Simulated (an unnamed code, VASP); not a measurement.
**C in VASP and in the unnamed code**

Contents of POSCAR:

```
C
1.0
    0.0267055883      1.7937253487      1.7937253487
    1.7937253487      0.0267055883      1.7937253487
    1.7937253487      1.7937253487      0.0267055883
C
2
Direct
    0.0000000000      0.0000000000      0.0000000000
    0.2500000000      0.2500000000      0.2500000000
```

Contents of INCAR.step1:

```
PREC = Accurate ; ENCUT = 1060
ISMEAR = -1 ; SIGMA = 0.03
LREAL = F ; LASPH = T
NELM = 120 ; NBANDS = 11
GGA = PE ; ALGO = Normal
EDIFF = 1E-5 ; LWAVE = T
LCHARG = F ; GGA_COMPAT = F
```

INCAR.step2

```
PREC = Accurate ; ENCUT = 1060
EDIFF = 1E-8 ; ISMEAR = -1
SIGMA = 0.03 ; LREAL = F
LASPH = T ; NELM = 120
ALGO = Normal ; ISIF = 2
LWAVE = F ; LCHARG = F
METAGGA = R2SCAN ; LMIXTAU = T
LEFG = T ; NBANDS = 11
ISTART = 1 ; GGA_COMPAT = F
```

File KPOINTS:

```
regular mesh
0
Gamma
  14 14 14
```

Input for the unnamed code:

```yaml
crystal:
  lattice:
    - [0.0267055883, 1.7937253487, 1.7937253487]
    - [1.7937253487, 0.0267055883, 1.7937253487]
    - [1.7937253487, 1.7937253487, 0.0267055883]
  atoms:
    - { symbol: C, position: [0.0, 0.0, 0.0] }
    - { symbol: C, position: [0.25, 0.25, 0.25] }
kpoints:
  mp_grid: { grid: [14, 14, 14] }
scf:
  occupations: { method: fermi_dirac, width: 0.03 }
hamiltonian:
  xc: r2scan
  pseudopotentials: { kind: paw }
output:
  forces: true
  stress: true
  eigenvalues: true
  efg: { contact_densities: true }
```

Change from the starting cell: equal xy, yz and zx shear strains of +1.5 %, PAW files.

Alike in both runs: task electric field gradients; functional r2SCAN; k mesh 14 × 14 × 14; occupations fermi-dirac, width 0.03 eV; no spin polarisation.

```csv
,VASP,unnamed code
version,VASP 6.6.1,unnamed code
potentials or method,"VASP PAW PBE potentials, release 64 (C_h)","PAW with the unnamed code's default frozen-core files, scalar-relativistic"
plane-wave cutoff (eV),1060,500
valence electrons in the cell,8,8
```

VASP gave:

```
gap on the k mesh at the Fermi level (eV)            : 4.34
rms of the force components (eV/Å)                   : 0.014
size of Vzz on the site where it differs most (V/Å²) : 3.4
```

**Question.** Which values does the unnamed code return?

**Answer.** gap on the k mesh at the Fermi level (eV): 4.34; rms of the force components (eV/Å): 0.015; size of Vzz on the site where it differs most (V/Å²): 3.2.

VASP's potentials were made for PBE, not for r2SCAN. Atom by atom the forces differ by 0.002 eV/Å (rms over components).
